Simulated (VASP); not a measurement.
# In3GaAs4 (P-4m2) in VASP: further runs

Runs on In3GaAs4. Level: PBE. Tasks: single point, relaxation of cell and atoms.

All numbers are computed with VASP 6.6.1; they aren't measurements. Logs are shortened: lines on timing, memory, paths and dates and some standing lists are left out, and cuts for length are marked.

**1. The cell of the first run**

Symmetry: P-4m2, No. 115, tetragonal system. Conventional cell: a = 4.320 Å, b = 4.320 Å, c = 12.069 Å, α = 90.00°, β = 90.00°, γ = 90.00°. In (site symmetry 2mm) has 4 As at 2.67 Å within 3.5 Å. In (site symmetry -4m2) has 4 As at 2.67 Å within 3.5 Å. Within 3.4 Å of Ga (site symmetry -4m2) lie 4 As at 2.54 Å. As (site symmetry 2mm) has 2 Ga at 2.54 Å and 2 In at 2.67 Å within 3.4 Å. As (site symmetry 2mm) has 4 In at 2.67 Å within 3.5 Å.

**2. Single point, PBE**

File INCAR:

```
PREC = Accurate
ENCUT = 520
EDIFF = 1E-6
ISMEAR = 0
SIGMA = 0.1
LREAL = False
LASPH = True
NELM = 80
ALGO = Normal
ISIF = 2
LWAVE = False
LCHARG = True
GGA = PE
LELF = True
LVHAR = True
NBANDS = 46
```

File KPOINTS:

```
Automatic mesh
0
Gamma
  4 4 2
```

File POSCAR:

```
In3GaAs4
1.0
    4.3199737120      0.0000000000      0.0000000000
    0.0000000000      4.3199737120      0.0000000000
    0.0000000000      0.0000000000     12.0691958715
In Ga As
3 1 4
Direct
    0.5000000000      0.5000000000      0.2412076746
    0.0000000000      0.0000000000      0.5000000000
    0.5000000000      0.5000000000      0.7587923254
    0.0000000000      0.0000000000      0.0000000000
    0.5000000000      0.0000000000      0.1111461416
    0.0000000000      0.5000000000      0.3705527425
    0.5000000000      0.0000000000      0.6294472575
    0.0000000000      0.5000000000      0.8888538584
```

Potentials or basis: VASP PAW PBE potentials, release 64 (In_d, Ga_d, As).

Started as:

```bash
$ cat potpaw_PBE.64/In_d/POTCAR potpaw_PBE.64/Ga_d/POTCAR potpaw_PBE.64/As/POTCAR > POTCAR
$ mpirun -np 1 vasp_std > vasp.out
```

OUTCAR:

```text
PREC = Accurate
   ENCUT = 520
   EDIFF = 1E-6
   ISMEAR = 0
   LREAL = False
   LASPH = True
   NELM = 80
   ISIF = 2
   GGA = PE

 ion  position               nearest neighbor table
   1  0.500  0.500  0.241-   6 2.67   6 2.67   5 2.67   5 2.67
   2  0.000  0.000  0.500-   6 2.67   7 2.67   6 2.67   7 2.67
   3  0.500  0.500  0.759-   7 2.67   7 2.67   8 2.67   8 2.67
   4  0.000  0.000  0.000-   5 2.54   8 2.54   8 2.54   5 2.54
   5  0.500  0.000  0.111-   4 2.54   4 2.54   1 2.67   1 2.67
   6  0.000  0.500  0.371-   1 2.67   1 2.67   2 2.67   2 2.67
   7  0.500  0.000  0.629-   3 2.67   3 2.67   2 2.67   2 2.67
   8  0.000  0.500  0.889-   4 2.54   4 2.54   3 2.67   3 2.67

  LATTYP: Found a simple tetragonal cell.
 ALAT       =     4.3199737120
 C/A-ratio  =     2.7938123415

  Lattice vectors:

 A1 = (   4.3199737120,   0.0000000000,   0.0000000000)
 A2 = (   0.0000000000,   4.3199737120,   0.0000000000)
 A3 = (   0.0000000000,   0.0000000000,  12.0691958715)

Analysis of symmetry for initial positions (statically):
=====================================================================
 Subroutine PRICEL returns:
 Original cell was already a primitive cell.

 Routine SETGRP: Setting up the symmetry group for a
 simple tetragonal supercell.

 Subroutine GETGRP returns: Found  8 space group operations
 (whereof  8 operations were pure point group operations)
 out of a pool of 16 trial point group operations.

The static configuration has the point symmetry D_2d.

Analysis of symmetry for dynamics (positions and initial velocities):
=====================================================================
 Subroutine PRICEL returns:
 Original cell was already a primitive cell.

 Routine SETGRP: Setting up the symmetry group for a
 simple tetragonal supercell.

 Subroutine GETGRP returns: Found  8 space group operations
 (whereof  8 operations were pure point group operations)
 out of a pool of 16 trial point group operations.

The dynamic configuration has the point symmetry D_2d.

 Subroutine INISYM returns: Found  8 space group operations
 (whereof  8 operations are pure point group operations),
 and found     1 'primitive' translations

----------------------------------------------------------------------------------------

                                     Primitive cell

  volume of cell :     225.2374

  direct lattice vectors                    reciprocal lattice vectors
     4.319973712  0.000000000  0.000000000     0.231482890  0.000000000  0.000000000
     0.000000000  4.319973712  0.000000000     0.000000000  0.231482890  0.000000000
     0.000000000  0.000000000 12.069195871     0.000000000  0.000000000  0.082855561

  length of vectors
     4.319973712  4.319973712 12.069195871     0.231482890  0.231482890  0.082855561

  position of ions in fractional coordinates (direct lattice)
     0.500000000  0.500000000  0.241207675
     0.000000000  0.000000000  0.500000000
     0.500000000  0.500000000  0.758792325
     0.000000000  0.000000000  0.000000000
     0.500000000  0.000000000  0.111146142
     0.000000000  0.500000000  0.370552743
     0.500000000  0.000000000  0.629447257
     0.000000000  0.500000000  0.888853858

  ion indices of the primitive-cell ions
   primitive index   ion index
                 1           1
                 2           2
                 3           3
                 4           4
                 5           5
                 6           6
                 7           7
                 8           8

----------------------------------------------------------------------------------------

 KPOINTS: Automatic mesh

Automatic generation of k-mesh.
 Grid dimensions read from file:
 generate k-points for:    4    4    2

 Generating k-lattice:

  Cartesian coordinates                     Fractional coordinates (reciprocal lattice)
     0.057870723  0.000000000  0.000000000     0.250000000  0.000000000  0.000000000
     0.000000000  0.057870723  0.000000000     0.000000000  0.250000000  0.000000000
     0.000000000  0.000000000  0.041427781     0.000000000  0.000000000  0.500000000

  Length of vectors
     0.057870723  0.057870723  0.041427781

  Shift w.r.t. Gamma in fractional coordinates (k-lattice)
     0.000000000  0.000000000  0.000000000

 Subroutine IBZKPT returns following result:
 ===========================================

 Found     12 irreducible k-points:

 Following reciprocal coordinates:
            Coordinates               Weight
  0.000000  0.000000  0.000000      1.000000
  0.250000  0.000000  0.000000      4.000000
  0.500000  0.000000  0.000000      2.000000
  0.250000  0.250000  0.000000      4.000000
  0.500000  0.250000  0.000000      4.000000
  0.500000  0.500000  0.000000      1.000000
  0.000000  0.000000  0.500000      1.000000
  0.250000  0.000000  0.500000      4.000000
  0.500000  0.000000  0.500000      2.000000
  0.250000  0.250000  0.500000      4.000000
  0.500000  0.250000  0.500000      4.000000
  0.500000  0.500000  0.500000      1.000000
   k-points           NKPTS =     12   k-points in BZ     NKDIM =     12   number of bands    NBANDS=     46
   number of dos      NEDOS =    301   number of ions     NIONS =      8
   total plane-waves  NPLWV =  92160
   dimension x,y,z NGX =    32 NGY =   32 NGZ =   90
   dimension x,y,z NGXF=    64 NGYF=   64 NGZF=  180
   ions per type =               3   1   4
   NGX,Y,Z   is equivalent  to a cutoff of  12.31, 12.31, 12.40 a.u.
   NGXF,Y,Z  is equivalent  to a cutoff of  24.63, 24.63, 24.79 a.u.
 SYSTEM =  unknown system
   PREC   = accura    normal or accurate (medium, high low for compatibility)
   ISTART =      0    job   : 0-new  1-cont  2-samecut
   ICHARG =      2    charge: 1-file 2-atom 10-const
   ISPIN  =      1    spin polarized calculation?
   LNONCOLLINEAR =      F non collinear calculations
   LSORBIT =      F    spin-orbit coupling
   LASPH  =      T    aspherical Exc in radial PAW
   ENCUT  =  520.0 eV  38.22 Ry    6.18 a.u.   8.03  8.03 22.44*2*pi/ulx,y,z
   NELM   =     80;   NELMIN=  2; NELMDL= -5     # of ELM steps
   EDIFF  = 0.1E-05   stopping-criterion for ELM
   LREAL  =      F    real-space projection
   EDIFFG = 0.1E-04   stopping-criterion for IOM
   NSW    =      0    number of steps for IOM
   IBRION =     -1    ionic relax: 0-MD 1-quasi-New 2-CG
   NFREE  =      0    steps in history (QN), initial steepest desc. (CG)
   ISIF   =      2    stress and relaxation
   ISYM   =      2    0-nonsym 1-usesym 2-fastsym
   POTIM  = 0.5000    time-step for ionic-motion
   TEBEG  =    0.0;   TEEND  =   0.0 temperature during run
   PSTRESS=    0.0 pullay stress
   NELECT =      72.0000    total number of electrons
   NUPDOWN=      -1.0000    fix difference up-down
   EMIN   =  10.00;   EMAX   =-10.00  energy-range for DOS
   EFERMI =   0.00;   METHOD = LEGACY
   ISMEAR =     0;   SIGMA  =   0.10  broadening in eV -4-tet -1-fermi 0-gaus
   EFERMI_NEDOS =   21; number of points for ismear=-14 and -15
   IALGO  =     38    algorithm
   IMIX   =      4    mixing-type and parameters
     AMIX     =   0.40;   BMIX     =  1.00
     AMIX_MAG =   1.60;   BMIX_MAG =  1.00
  volume/ion in A,a.u.               =      28.15       190.00
  Fermi-wavevector in a.u.,A,eV,Ry     =   1.119366  2.115295 17.047834  1.252980
  Thomas-Fermi vector in A             =   2.256005
   LORBIT       =      0    0 simple, 1 ext, 2 COOP (PROOUT), +10 PAW based schemes
   GGA     = PE    functional components
   LHFCALC =     F    Hartree Fock is set to
   AEXX    =    0.0000 exact exchange contribution
   IVDW    =     0    specifies the selected vdW correction
   LEPSILON=     F    determine dielectric tensor
   LRPA    =     F    only Hartree local field effects (RPA)
 non-spin polarized calculation
 Gauss-broadening in eV      SIGMA  =   0.10
  energy-cutoff  :      520.00
  volume of cell :      225.24
 maximum number of plane-waves:      6112
   NGX = 17   NGY = 17   NGZ = 45

 number of electron      72.0000011 magnetization

 Free energy of the ion-electron system (eV)
  ---------------------------------------------------
  ext. energy  EPLUGINS =         0.00000000
  ---------------------------------------------------
  free energy    TOTEN  =       -31.13378001 eV

  energy without entropy =      -31.12900040  energy(sigma->0) =      -31.13139021

 E-fermi :   3.8038     XC(G=0):  -8.9145

 val. band max:        3.7802564533   @ k =   0.0000   0.0000   0.0000
 cond. band min:       4.3716623541   @ k =   0.5000   0.0000   0.0000
 fundamental gap:      0.5914059007
 Fermi energy:         3.8038430786

 k-point     1 :       0.0000    0.0000    0.0000
  band No.  band energies     occupation
      1     -11.0031      2.00000
      2     -10.9682      2.00000
      3     -10.9682      2.00000
      4     -10.9488      2.00000
      5     -10.8988      2.00000
      6     -10.6360      2.00000
[... 38 lines left out ...]
     45       7.6277      0.00000
     46       7.6277      0.00000

 k-point     2 :       0.2500    0.0000    0.0000
  band No.  band energies     occupation
      1     -11.0011      2.00000
      2     -10.9749      2.00000
      3     -10.9676      2.00000
      4     -10.9442      2.00000
      5     -10.9013      2.00000
      6     -10.6243      2.00000
[... 38 lines left out ...]
     45       8.0163      0.00000
     46       8.6956      0.00000

 k-point     3 :       0.5000    0.0000    0.0000
  band No.  band energies     occupation
      1     -11.0034      2.00000
      2     -10.9777      2.00000
      3     -10.9671      2.00000
      4     -10.9393      2.00000
      5     -10.9039      2.00000
      6     -10.6094      2.00000
[... 430 lines left out ...]
     45       9.2632      0.00000
     46       9.6619      0.00000

 k-point    12 :       0.5000    0.5000    0.5000
  band No.  band energies     occupation
      1     -11.0059      2.00000
      2     -11.0059      2.00000
      3     -10.9382      2.00000
      4     -10.9353      2.00000
      5     -10.9096      2.00000
      6     -10.6528      2.00000
[... 38 lines left out ...]
     45      10.9820      0.00000
     46      11.0095      0.00000

------------------------ aborting loop because EDIFF is reached ----------------------------------------

  FORCE on cell =-STRESS in cart. coord.  units (eV):
  Direction    XX          YY          ZZ          XY          YZ          ZX
  --------------------------------------------------------------------------------------
  -------------------------------------------------------------------------------------
  Total        0.1775593      0.1775593      0.1332324      0.0000000     -0.0000000      0.0000000
  in kB        1.2630295      1.2630295      0.9477199      0.0000000     -0.0000000      0.0000000
  external PRESSURE =       1.1579263 kB  Pullay stress =       0.0000000 kB

 VOLUME and BASIS-vectors are now :
 -----------------------------------------------------------------------------
  energy-cutoff  :      520.00
  volume of cell :      225.24
      direct lattice vectors                 reciprocal lattice vectors
     4.319973712  0.000000000  0.000000000     0.231482890  0.000000000  0.000000000
     0.000000000  4.319973712  0.000000000     0.000000000  0.231482890  0.000000000
     0.000000000  0.000000000 12.069195871     0.000000000  0.000000000  0.082855561

 POSITION                                       TOTAL-FORCE (eV/Angst)
 -----------------------------------------------------------------------------------
      2.15999      2.15999      2.91118         0.000000      0.000000      0.009647
      0.00000      0.00000      6.03460        -0.000000     -0.000000      0.000000
      2.15999      2.15999      9.15801         0.000000     -0.000000     -0.009647
      0.00000      0.00000      0.00000         0.000000     -0.000000      0.000000
      2.15999      0.00000      1.34144        -0.000000     -0.000000      0.002754
      0.00000      2.15999      4.47227         0.000000     -0.000000      0.003326
      2.15999      0.00000      7.59692         0.000000     -0.000000     -0.003326
      0.00000      2.15999     10.72775         0.000000     -0.000000     -0.002754
 -----------------------------------------------------------------------------------
    total drift:                                0.000000     -0.000000      0.000000

  FREE ENERGIE OF THE ION-ELECTRON SYSTEM (eV)
  ---------------------------------------------------
  free  energy   TOTEN  =       -31.1337800119 eV

  energy  without entropy=      -31.1290003985  energy(sigma->0) =      -31.13139021
```

Wall time 70 s (1 thread of Intel Xeon 6975P-C (Granite Rapids), shared host); peak memory 0.34 GiB.

What came out:

| Quantity | Value |
| --- | --- |
| Free energy | -31.1338 eV |
| Pressure | 0.1 GPa |
| Largest force | 0.010 eV/Å |
| Band gap on the k mesh | zero (filled and empty bands touch) |

Forces in eV/Å, atoms in the order of the input:
```
In   0.000  0.000  0.010
In   0.000  0.000  0.000
In   0.000  0.000 -0.010
Ga   0.000  0.000  0.000
As   0.000  0.000  0.003
As   0.000  0.000  0.003
As   0.000  0.000 -0.003
As   0.000  0.000 -0.003
```

Levels at points of the mesh, in eV from the Fermi level:
```
           k point  band 33  band 34  band 35  band 36  band 37  band 38  band 39  band 40
(0.00, 0.00, 0.00)    -1.26    -0.50    -0.05    -0.02    -0.02     1.51     1.55     2.17
(0.50, 0.00, 0.00)    -0.92    -0.91    -0.88    -0.86     0.57     0.88     2.15     2.63
(0.50, 0.50, 0.00)    -2.24    -2.19    -2.19    -2.11     1.62     1.62     1.89     2.04
(0.00, 0.00, 0.50)    -0.61    -0.61    -0.44    -0.44     1.22     1.38     1.77     1.80
(0.50, 0.00, 0.50)    -1.48    -0.93    -0.88    -0.87     1.24     1.80     1.84     1.93
(0.50, 0.50, 0.50)    -2.50    -2.44    -2.44    -2.40     2.50     2.50     2.59     2.59
```

Caveat: the k points lie up to 0.36 Å⁻¹ apart; semilocal functionals underestimate gaps, and a narrow one can read as zero; spin-orbit coupling is left out, which moves the levels of the heavy elements.

(Part 1 of 3 ends here.)

The gap in the log of VASP goes by the Fermi energy; the results here count the filled bands.